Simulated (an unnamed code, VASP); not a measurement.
# Two plane-wave programs on SnO2

```
Sn O
1.0
     3.59341    0.00000    0.00000
     0.00000    3.59341    0.00000
     0.00000    0.00000    5.53328
Sn O
2 4
Direct
  0.50000 0.50000 0.50000
  0.00000 0.00000 0.00000
  0.00000 0.50000 0.67683
  0.50000 0.00000 0.82317
  0.50000 0.00000 0.32317
  0.00000 0.50000 0.17683
```

Alike in both runs: functional PBE; k mesh 6 × 6 × 4; occupations gaussian, width 0.1 eV; no spin polarisation.

The unnamed code relaxed the structure, and its values are those at the end. VASP's run is a single point on that final structure, the one shown.

```csv
,VASP,unnamed code
version,VASP 6.6.1,unnamed code
potentials or method,"VASP PAW PBE potentials, release 64 (Sn_d, O)","scalar-relativistic, plane waves, PAW"
plane-wave cutoff (eV),520,420
valence electrons in the cell,52,52
```

VASP gave:

| Item | Value |
| --- | --- |
| gap on the k mesh at the Fermi level (eV) | 0.77 |
| least direct gap on the mesh (eV) | 0.81 |
| pressure (GPa) | 0.4 |
| rms of the force components (eV/Å) | 0.020 |

**Question.** Which values does the unnamed code return?

**Answer.** gap on the k mesh at the Fermi level (eV): 0.78; least direct gap on the mesh (eV): 0.83; pressure (GPa): -0.1; rms of the force components (eV/Å): 0.002.

How long it took:

- unnamed code: 37 s of wall time on 1 thread of an Intel Xeon Platinum 8259CL (Skylake/Cascade Lake), started by `dft run input.yaml --threads 1 --pin off --max-ram 2560MiB --backend cpu --events-out ev --progress --plain --runs-dir out`.

Each run was timed once on a host shared with other jobs, which can slow it. The unnamed code's time covers its whole relaxation, of 10 steps. The unnamed code was a development build. These times show the scale of the cost.
